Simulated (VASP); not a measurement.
# Ni in VASP: notebook

Runs on Ni. Level: PBE. Tasks: electric field gradients.

All numbers are computed with VASP 6.6.1; they aren't measurements. Logs are shortened: lines on timing, memory, paths and dates and some standing lists are left out, and cuts for length are marked.

### Step 1. The cell of the first run

It takes space group I4/mmm (No. 139, tetragonal). Conventional cell: a = 2.774 Å, b = 2.774 Å, c = 2.858 Å, α = 90.00°, β = 90.00°, γ = 90.00°. Within 3.2 Å of Ni (site symmetry 4/mmm) lie 14 Ni at 2.43 to 2.86 Å.

### Step 2. Electric field gradients, PBE, collinear spin, ferromagnetic start (z stretched by +2 % at fixed volume)

Input file INCAR:

```
SYSTEM = Ni
  ALGO = Normal
  EDIFF = 1E-8
  ENCUT = 520
  GGA = PE
  ISIF = 2
  ISMEAR = -1
  ISPIN = 2
  LASPH = .True.
  LCHARG = .False.
  LEFG = .True.
  LMAXMIX = 4
  LORBIT = 11
  LREAL = .False.
  LWAVE = .False.
  MAGMOM = 1.5
  NBANDS = 15
  NELM = 150
  PREC = Accurate
  SIGMA = 0.08
```

Input file KPOINTS:

```
k-points
0
Gamma
  18 18 18
  0 0 0
```

Input file POSCAR:

```
Ni
1.0
   -1.3871173401      1.3871173401      1.4289382394
    1.3871173401     -1.3871173401      1.4289382394
    1.3871173401      1.3871173401     -1.4289382394
Ni
1
Direct
    0.0000000000      0.0000000000      0.0000000000
```

Potentials or basis: VASP PAW PBE potentials, release 64 (Ni).

On the command line:

```sh
> cat potpaw_PBE.64/Ni/POTCAR > POTCAR
> mpirun -np 1 vasp_std > vasp.out
```

OUTCAR:

```text
SYSTEM = Ni
   EDIFF = 1E-8
   ENCUT = 520
   GGA = PE
   ISIF = 2
   ISMEAR = -1
   ISPIN = 2
   LASPH = .True.
   LORBIT = 11
   LREAL = .False.
   NELM = 150
   PREC = Accurate

 ion  position               nearest neighbor table
   1  0.000  0.000  0.000-

  LATTYP: Found a body centered tetragonal cell.
 ALAT       =     2.7742346802
 C/A-ratio  =     1.0301495036

  Lattice vectors:

 A1 = (  -1.3871173401,   1.3871173401,   1.4289382394)
 A2 = (   1.3871173401,  -1.3871173401,   1.4289382394)
 A3 = (   1.3871173401,   1.3871173401,  -1.4289382394)

Analysis of symmetry for initial positions (statically):
=====================================================================
 Subroutine PRICEL returns:
 Original cell was already a primitive cell.

 Routine SETGRP: Setting up the symmetry group for a
 body centered tetragonal supercell.

 Subroutine GETGRP returns: Found 16 space group operations
 (whereof 16 operations were pure point group operations)
 out of a pool of 16 trial point group operations.

The static configuration has the point symmetry D_4h.

Analysis of symmetry for dynamics (positions and initial velocities):
=====================================================================
 Subroutine PRICEL returns:
 Original cell was already a primitive cell.

 Routine SETGRP: Setting up the symmetry group for a
 body centered tetragonal supercell.

 Subroutine GETGRP returns: Found 16 space group operations
 (whereof 16 operations were pure point group operations)
 out of a pool of 16 trial point group operations.

The dynamic configuration has the point symmetry D_4h.

Analysis of structural, dynamic, and magnetic symmetry:
=====================================================================
 Subroutine PRICEL returns:
 Original cell was already a primitive cell.

 Routine SETGRP: Setting up the symmetry group for a
 body centered tetragonal supercell.

 Subroutine GETGRP returns: Found 16 space group operations
 (whereof 16 operations were pure point group operations)
 out of a pool of 16 trial point group operations.

The overall configuration has the point symmetry D_4h.

 Subroutine INISYM returns: Found 16 space group operations
 (whereof 16 operations are pure point group operations),
 and found     1 'primitive' translations

----------------------------------------------------------------------------------------

                                     Primitive cell

  volume of cell :      10.9976

  direct lattice vectors                    reciprocal lattice vectors
    -1.387117340  1.387117340  1.428938239     0.000000000  0.360459772  0.349910154
     1.387117340 -1.387117340  1.428938239     0.360459772  0.000000000  0.349910154
     1.387117340  1.387117340 -1.428938239     0.360459772  0.360459772  0.000000000

  length of vectors
     2.426943247  2.426943247  2.426943247     0.502362781  0.502362781  0.509767098

  position of ions in fractional coordinates (direct lattice)
     0.000000000  0.000000000  0.000000000

  ion indices of the primitive-cell ions
   primitive index   ion index
                 1           1

----------------------------------------------------------------------------------------

 KPOINTS: k-points

Automatic generation of k-mesh.
 Grid dimensions read from file:
 generate k-points for:   18   18   18

 Generating k-lattice:

  Cartesian coordinates                     Fractional coordinates (reciprocal lattice)
     0.000000000  0.020025543  0.019439453     0.055555556 -0.000000000  0.000000000
     0.020025543  0.000000000  0.019439453    -0.000000000  0.055555556  0.000000000
     0.020025543  0.020025543  0.000000000     0.000000000  0.000000000  0.055555556

  Length of vectors
     0.027909043  0.027909043  0.028320394

  Shift w.r.t. Gamma in fractional coordinates (k-lattice)
     0.000000000  0.000000000  0.000000000

 Subroutine IBZKPT returns following result:
[... 66 lines left out ...]
   IALGO  =     38    algorithm
   IMIX   =      4    mixing-type and parameters
     AMIX     =   0.40;   BMIX     =  1.00
     AMIX_MAG =   1.60;   BMIX_MAG =  1.00
  volume/ion in A,a.u.               =      11.00        74.22
  Fermi-wavevector in a.u.,A,eV,Ry     =   1.586018  2.997140 34.224833  2.515454
  Thomas-Fermi vector in A             =   2.685394
   LORBIT       =     11    0 simple, 1 ext, 2 COOP (PROOUT), +10 PAW based schemes
   GGA     = PE    functional components
   LHFCALC =     F    Hartree Fock is set to
   AEXX    =    0.0000 exact exchange contribution
   IVDW    =     0    specifies the selected vdW correction
   LEPSILON=     F    determine dielectric tensor
   LRPA    =     F    only Hartree local field effects (RPA)
 spin polarized calculation
  energy-cutoff  :      520.00
  volume of cell :       11.00
 maximum number of plane-waves:       321
   NGX =  9   NGY =  9   NGZ =  9

 number of electron      10.0000000 magnetization       1.5000000

 number of electron       9.9999989 magnetization       0.5566698

 Free energy of the ion-electron system (eV)
  ---------------------------------------------------
  ext. energy  EPLUGINS =         0.00000000
  ---------------------------------------------------
  free energy    TOTEN  =        -5.39497119 eV

  energy without entropy =       -5.35785852  energy(sigma->0) =       -5.37641485

 E-fermi :   9.1111     XC(G=0): -13.1875

 val. band max:        9.1081046790   @ k =   0.4444   0.1667   0.0000
 cond. band min:       9.1113433705   @ k =   0.3889   0.3889   0.0000
 fundamental gap:      0.0032386915
 Fermi energy:         9.1110711732

 spin component 1

 k-point     1 :       0.0000    0.0000    0.0000
  band No.  band energies     occupation
      1       0.2861      1.00000
      2       6.7925      1.00000
      3       6.7925      1.00000
      4       6.9393      1.00000
      5       8.1114      1.00000
      6       8.3020      0.99996
      7      35.0047      0.00000
      8      35.6501      0.00000
      9      35.6501      0.00000
     10      40.0175      0.00000
     11      40.5302      0.00000
     12      40.5709      0.00000
     13      41.4905      0.00000
     14      41.4905      0.00000
[... 403 lines left out ...]
      4       7.5581      1.00000
      5       7.9560      1.00000
      6       8.2770      0.99997
      7      27.3841      0.00000
      8      31.4083      0.00000
      9      33.7588      0.00000
     10      35.1484      0.00000
     11      37.9995      0.00000
     12      38.9150      0.00000
     13      44.0701      0.00000
     14      45.2137      0.00000
     15      49.7037      0.00000

 [... further k-points ...]

 spin component 2

 k-point     1 :       0.0000    0.0000    0.0000
  band No.  band energies     occupation
      1       0.2716      1.00000
      2       7.4627      1.00000
      3       7.4627      1.00000
      4       7.5822      1.00000
      5       8.6432      0.99712
      6       8.7882      0.98264
      7      34.8979      0.00000
      8      35.5490      0.00000
      9      35.5490      0.00000
     10      39.9587      0.00000
     11      40.4497      0.00000
     12      40.7341      0.00000
     13      41.6870      0.00000
     14      41.6870      0.00000
[... 403 lines left out ...]
      4       8.2381      0.99998
      5       8.4784      0.99963
      6       8.7850      0.98330
      7      27.4588      0.00000
      8      31.4015      0.00000
      9      33.8900      0.00000
     10      35.1281      0.00000
     11      38.0744      0.00000
     12      38.9485      0.00000
     13      44.0859      0.00000
     14      45.2801      0.00000
     15      49.7836      0.00000

 [... further k-points ...]

------------------------ aborting loop because EDIFF is reached ----------------------------------------

  FORCE on cell =-STRESS in cart. coord.  units (eV):
  Direction    XX          YY          ZZ          XY          YZ          ZX
  --------------------------------------------------------------------------------------
  -------------------------------------------------------------------------------------
  Total       -0.0555191     -0.0555191      0.1001069      0.0000000      0.0000000      0.0000000
  in kB       -8.0882215     -8.0882215     14.5839341      0.0000000      0.0000000      0.0000000
  external PRESSURE =      -0.5308363 kB  Pullay stress =       0.0000000 kB

 VOLUME and BASIS-vectors are now :
 -----------------------------------------------------------------------------
  energy-cutoff  :      520.00
  volume of cell :       11.00
      direct lattice vectors                 reciprocal lattice vectors
    -1.387117340  1.387117340  1.428938239     0.000000000  0.360459772  0.349910154
     1.387117340 -1.387117340  1.428938239     0.360459772  0.000000000  0.349910154
     1.387117340  1.387117340 -1.428938239     0.360459772  0.360459772  0.000000000

 POSITION                                       TOTAL-FORCE (eV/Angst)
 -----------------------------------------------------------------------------------
      0.00000      0.00000      0.00000         0.000000      0.000000     -0.000000
 -----------------------------------------------------------------------------------
    total drift:                                0.000000      0.000000      0.000000

  FREE ENERGIE OF THE ION-ELECTRON SYSTEM (eV)
  ---------------------------------------------------
  free  energy   TOTEN  =        -5.3949711866 eV

  energy  without entropy=       -5.3578585231  energy(sigma->0) =       -5.37641485

 Electric field gradients (V/A^2)
---------------------------------------------------------------------
 ion       V_xx      V_yy      V_zz      V_xy      V_xz      V_yz
---------------------------------------------------------------------
   1       1.838     1.838    -3.676    -0.003    -0.003    -0.003
---------------------------------------------------------------------

 Electric field gradients after diagonalization (V/A^2)
 (convention: |V_zz| > |V_xx| > |V_yy|)
----------------------------------------------------------------------
 ion       V_xx      V_yy      V_zz     asymmetry (V_yy - V_xx)/ V_zz
----------------------------------------------------------------------
   1       1.841     1.835    -3.676       0.001
----------------------------------------------------------------------

           NMR quadrupolar parameters

 Cq : quadrupolar parameter    Cq=e*Q*V_zz/h
 eta: asymmetry parameters     (V_yy - V_xx)/ V_zz
 Q  : nuclear electric quadrupole moment in mb (millibarn)
----------------------------------------------------------------------
 ion       Cq(MHz)       eta       Q (mb)
----------------------------------------------------------------------
   1      -0.009       0.001       1.000
----------------------------------------------------------------------

 total charge

# of ion       s       p       d       tot
------------------------------------------
    1        0.488   0.480   8.327   9.295

 magnetization (x)

# of ion       s       p       d       tot
------------------------------------------
    1       -0.004  -0.017   0.587   0.566
```

Wall time 2 min (1 thread of Intel Xeon 6975P-C, shared host); peak memory 0.23 GiB.

Results:

```
Free energy                                           : -5.3950 eV
Pressure                                              : -0.1 GPa
Net moment                                            : 0.56 μB per cell
Site moments                                          : Ni +0.57 μB
Valence electrons inside the program's atomic spheres : Ni 9.29
```

Stress tensor (GPa, compression positive):
```
-0.81  0.00  0.00
 0.00 -0.81  0.00
 0.00  0.00  1.46
```

Electric field gradients, principal values (V/Å²):
```
atom  least  middle  greatest (by size)
1 Ni  1.835   1.841              -3.676
```

Caveat: without QUAD_EFG the Cq values of the log hold for a quadrupole moment of 1 mb, not for the nuclei.

### Step 3. Electric field gradients, PBE, collinear spin, ferromagnetic start (equal xy, yz and zx shear strains of -4 %)

Input file INCAR:

```
SYSTEM = Ni
  ALGO = Normal
  EDIFF = 1E-8
  ENCUT = 520
  GGA = PE
  ISIF = 2
  ISMEAR = -1
  ISPIN = 2
  LASPH = .TRUE.
  LCHARG = .FALSE.
  LEFG = .TRUE.
  LMAXMIX = 4
  LORBIT = 11
  LREAL = .FALSE.
  LWAVE = .FALSE.
  MAGMOM = 1.5
  NBANDS = 15
  NELM = 150
  PREC = Accurate
  SIGMA = 0.08
```

Input file KPOINTS:

```
k-points
0
G
  18 18 18
  0 0 0
```

Input file POSCAR:

```
Ni
1.0
   -1.4569566363      1.4009198426      1.4009198426
    1.4009198426     -1.4569566363      1.4009198426
    1.4009198426      1.4009198426     -1.4569566363
Ni
1
Direct
    0.0000000000      0.0000000000      0.0000000000
```

Potentials or basis: VASP PAW PBE potentials, release 64 (Ni).

On the command line:

```sh
> cat potpaw_PBE.64/Ni/POTCAR > POTCAR
> mpirun -np 1 vasp_std > vasp.out
```

OUTCAR:

```text
SYSTEM = Ni
   EDIFF = 1E-8
   ENCUT = 520
   GGA = PE
   ISIF = 2
   ISMEAR = -1
   ISPIN = 2
   LASPH = .TRUE.
   LORBIT = 11
   LREAL = .FALSE.
   NELM = 150
   PREC = Accurate

 ion  position               nearest neighbor table
   1  0.000  0.000  0.000-

  LATTYP: Found a trigonal (rhomboedric) cell.
 ALAT       =     2.4592428613
 COS(alpha) =    -0.3504672897

  Lattice vectors:

 A1 = (  -1.4569566363,   1.4009198426,   1.4009198426)
 A2 = (   1.4009198426,  -1.4569566363,   1.4009198426)
[... 1095 lines left out ...]
  energy  without entropy=       -5.3284496185  energy(sigma->0) =       -5.34760924

 Electric field gradients (V/A^2)
---------------------------------------------------------------------
 ion       V_xx      V_yy      V_zz      V_xy      V_xz      V_yz
---------------------------------------------------------------------
   1      -0.000    -0.000    -0.000    -2.138    -2.138    -2.138
---------------------------------------------------------------------

 Electric field gradients after diagonalization (V/A^2)
 (convention: |V_zz| > |V_xx| > |V_yy|)
----------------------------------------------------------------------
 ion       V_xx      V_yy      V_zz     asymmetry (V_yy - V_xx)/ V_zz
----------------------------------------------------------------------
   1       2.138     2.138    -4.276       0.000
----------------------------------------------------------------------

           NMR quadrupolar parameters

 Cq : quadrupolar parameter    Cq=e*Q*V_zz/h
 eta: asymmetry parameters     (V_yy - V_xx)/ V_zz
 Q  : nuclear electric quadrupole moment in mb (millibarn)
----------------------------------------------------------------------
 ion       Cq(MHz)       eta       Q (mb)
----------------------------------------------------------------------
   1      -0.010       0.000       1.000
----------------------------------------------------------------------

 total charge

# of ion       s       p       d       tot
------------------------------------------
    1        0.489   0.482   8.332   9.303

 magnetization (x)

# of ion       s       p       d       tot
------------------------------------------
    1       -0.004  -0.016   0.572   0.552
```

Run time: 2.5 min. Hardware: 1 thread of Intel Xeon 6975P-C, shared host; peak memory 0.25 GiB.

What came out:

```yaml
Free_energy: -5.3668 eV
Pressure: 1.1 GPa
Net_moment: 0.54 μB per cell
Site_moments: Ni +0.55 μB
Valence_electrons_inside_the_program's_atomic_spheres: Ni 9.30
```

Levels at points of the mesh, in eV from the Fermi level:
Spin up:
```
           k point  band 2  band 3  band 4  band 5  band 6  band 7  band 8  band 9
(0.00, 0.00, 0.00)   -2.61   -2.13   -2.13   -0.87   -0.87   25.18   26.60   26.60
(0.50, 0.00, 0.00)   -3.10   -1.02   -0.85    0.00    0.64    6.89   18.71   19.49
(0.50, 0.50, 0.00)   -3.27   -0.88   -0.65   -0.13   -0.05    5.95   18.24   21.53
(0.50, 0.50, 0.50)   -4.15   -0.39   -0.39   -0.06    9.61    9.82    9.82   15.58
```
Spin down:
```tsv
k point	band 3	band 4	band 5	band 6	band 7	band 8
(0.00, 0.00, 0.00)	-1.49	-1.49	-0.36	-0.36	25.08	26.52
(0.50, 0.00, 0.00)	-0.47	-0.34	0.61	0.73	7.22	18.65
(0.50, 0.50, 0.00)	-0.32	-0.13	-0.09	0.61	6.29	18.24
(0.50, 0.50, 0.50)	0.33	0.33	0.67	9.64	9.85	9.85
```

Electric field gradients, principal values (V/Å²):
| atom | least | middle | greatest (by size) |
| --- | --- | --- | --- |
| 1 Ni | 2.138 | 2.138 | -4.276 |

Caveat: the cell differs from its parent crystal (equal xy, yz and zx shear strains of -4 %); without QUAD_EFG the Cq values of the log hold for a quadrupole moment of 1 mb, not for the nuclei.

(Part 1 of 2 ends here.)
